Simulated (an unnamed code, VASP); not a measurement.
# Si15GeC15: VASP beside the unnamed code

```
CELL_PARAMETERS angstrom
-4.37971 4.37971 -4.37971
4.37971 4.37971 4.37971
4.37971 -4.37971 -4.37971
ATOMIC_POSITIONS crystal
Si 0.00295 0.00316 0.73913
Si 0.99414 0.25093 0.50136
Si 0.00426 0.50485 0.25601
Si 0.99770 0.73530 0.00093
Si 0.25073 0.99431 0.50140
Si 0.25096 0.49440 0.99949
Si 0.24776 0.74834 0.74381
Si 0.50464 0.00444 0.25597
Si 0.49419 0.25115 0.99944
Si 0.50591 0.50609 0.75827
Si 0.49507 0.75141 0.50035
Si 0.73511 0.99794 0.00097
Si 0.74812 0.24801 0.74384
Si 0.75123 0.49534 0.50040
Si 0.74854 0.74880 0.24290
Ge 0.24135 0.24155 0.24055
C 0.00012 0.25027 0.75442
C 0.00002 0.49952 0.49982
C 0.99888 0.75279 0.25004
C 0.25004 0.00033 0.75444
C 0.24633 0.24652 0.50834
C 0.24661 0.50371 0.24604
C 0.25066 0.75328 0.00025
C 0.49933 0.00026 0.49981
C 0.50350 0.24682 0.24603
C 0.50041 0.50062 0.00139
C 0.50233 0.74958 0.75012
C 0.75258 0.99914 0.25005
C 0.75307 0.25088 0.00025
C 0.74939 0.50255 0.75011
C 0.74924 0.74947 0.50384
```

Alike in both runs: functional PBE; k mesh 1 × 1 × 1; occupations fermi-dirac, width 0.01 eV; no spin polarisation.

The unnamed code relaxed the structure, and its values are those at the end. VASP's run is a single point on that final structure, the one shown.

```csv
,VASP,unnamed code
version,VASP 6.6.1,unnamed code
potentials or method,"VASP PAW PBE potentials, release 64 (Si, Ge_d, C), cutoff 520 eV",plane-wave PAW DFT
valence electrons in the cell,134,134
```

|  | VASP | unnamed code | unnamed code less VASP |
| --- | --- | --- | --- |
| rms of the force components (eV/Å) | 0.006 | 0.002 | -0.0043 |

Run times:

- unnamed code: 12 s of wall time on 8 threads of an Intel Xeon Platinum 8375C (Ice Lake), started by `dft run input.yaml --threads 8 --pin off --max-ram 19783MiB --backend cpu --events-out ev --progress --plain --runs-dir out`.

Each time is that of a single run on a host shared with other jobs, which can slow it. The unnamed code's time covers its whole relaxation, of 12 steps. The unnamed code was a development build. These times show the scale of the cost.
